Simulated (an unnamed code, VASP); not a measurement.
# SiNi: VASP beside the unnamed code

```
CELL_PARAMETERS angstrom
4.46480 0.00000 0.00000
0.00000 4.46480 0.00000
0.00000 0.00000 4.46480
ATOMIC_POSITIONS crystal
Si 0.84677 0.84677 0.84677
Si 0.65323 0.15323 0.34677
Si 0.34677 0.65323 0.15323
Si 0.15323 0.34677 0.65323
Ni 0.14872 0.14872 0.14872
Ni 0.35128 0.85128 0.64872
Ni 0.64872 0.35128 0.85128
Ni 0.85128 0.64872 0.35128
```

Alike in both runs: functional r2SCAN; k mesh 8 × 8 × 8; occupations gaussian, width 0.1 eV; no spin polarisation.

The unnamed code relaxed the structure, and its values are those at the end. VASP's run is a single point on that final structure, the one shown.

```csv
,VASP,unnamed code
version,VASP 6.6.1,unnamed code
potentials or method,"VASP PAW PBE potentials, release 64 (Si, Ni)","scalar-relativistic, plane waves, PAW"
plane-wave cutoff (eV),520,500
valence electrons in the cell,56,88
```

|  | VASP | unnamed code | unnamed code less VASP |
| --- | --- | --- | --- |
| gap on the k mesh at the Fermi level (eV) | none | none | - |
| pressure (GPa) | 0.1 | 0.0 | -0.13 |
| rms of the force components (eV/Å) | 0.005 | 0.005 | 0.0000 |

VASP's potentials were made for PBE, not for r2SCAN. A gap of «none» marks a metal or a gap that the smearing closes. The functional is the same, so the differences come from potentials, cutoffs and numerics. VASP's potentials hold 56 valence electrons a cell and the unnamed code's 88, so a difference there can come from the potentials and not from the codes.

How long it took:

|  | VASP | unnamed code |
| --- | --- | --- |
| wall time | not given | 200 s |
| run on | 1 core | 1 thread |
| processor | Intel Xeon 6975P-C (Granite Rapids) | Arm Neoverse V2 |
| launch command | `mpirun -np 1 vasp_std > vasp.out` | `dft run input.yaml --threads 1 --pin off --max-ram 3072MiB --backend cpu --events-out ev --progress --plain --runs-dir out` |

Each run was timed once on a host shared with other jobs, which can slow it. The unnamed code's time covers its whole relaxation, of 3 steps. The unnamed code was a development build. These times show the scale of the cost.
